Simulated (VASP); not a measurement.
Input of a VASP 6.6.1 run:

Contents of INCAR:

```
PREC     = Accurate       # precision mode
ENCUT    = 520            # plane-wave cutoff, eV
EDIFF    = 1E-8           # SCF threshold, eV
ISMEAR   = -1             # smearing method
SIGMA    = 0.05           # smearing width, eV
LREAL    = False          # projectors in reciprocal space
LASPH    = True           # aspherical terms in the spheres
NELM     = 60             # most SCF steps
ALGO     = Normal         # electronic algorithm
ISIF     = 2              # what is computed and relaxed
LWAVE    = False          # write WAVECAR
LCHARG   = False          # write CHGCAR
GGA      = PE             # functional
LEFG     = True         
NBANDS   = 33             # bands
```

File KPOINTS:

```
regular mesh
0
Gamma
  7 7 10
```

File POSCAR:

```
TiO2
1.0
    4.6092625706      0.0000000000      0.0000000000
    0.0000000000      4.6092625706      0.0000000000
    0.0000000000      0.0000000000      2.9688306370
Ti O
2 4
Direct
    0.0000000000      0.0000000000      0.0000000000
    0.5000000000      0.5000000000      0.5000000000
    0.3060000000      0.3060000000      0.0000000000
    0.1940000000      0.8060000000      0.5000000000
    0.6940000000      0.6940000000      0.0000000000
    0.8060000000      0.1940000000      0.5000000000
```

Potentials or basis: VASP PAW PBE potentials, release 64 (Ti_sv, O).

Command:

```console
$ cat potpaw_PBE.64/Ti_sv/POTCAR potpaw_PBE.64/O/POTCAR > POTCAR
$ mpirun -np 1 vasp_std > vasp.out
```

**Question.** What does it give for the largest force?

**Answer.** 0.208 eV/Å.

**Question.** What does it give for the pressure?

**Answer.** 3.6 GPa.

Electric field gradients, principal values (V/Å²):
```
atom   least   middle  greatest (by size)
1 Ti   6.058   19.224             -25.281
2 Ti   6.058   19.224             -25.281
 3 O  -1.781  -20.864              22.645
 4 O  -1.781  -20.864              22.645
 5 O  -1.781  -20.864              22.645
 6 O  -1.781  -20.864              22.645
```

Caveat: the cell stands under pressure; without QUAD_EFG the Cq values of the log hold for a quadrupole moment of 1 mb, not for the nuclei.

Timing: the VASP run behind this (6 atoms in its input) took 4.3 min of wall time on one MPI rank of virtual AMD Turin. The host was shared with other jobs.
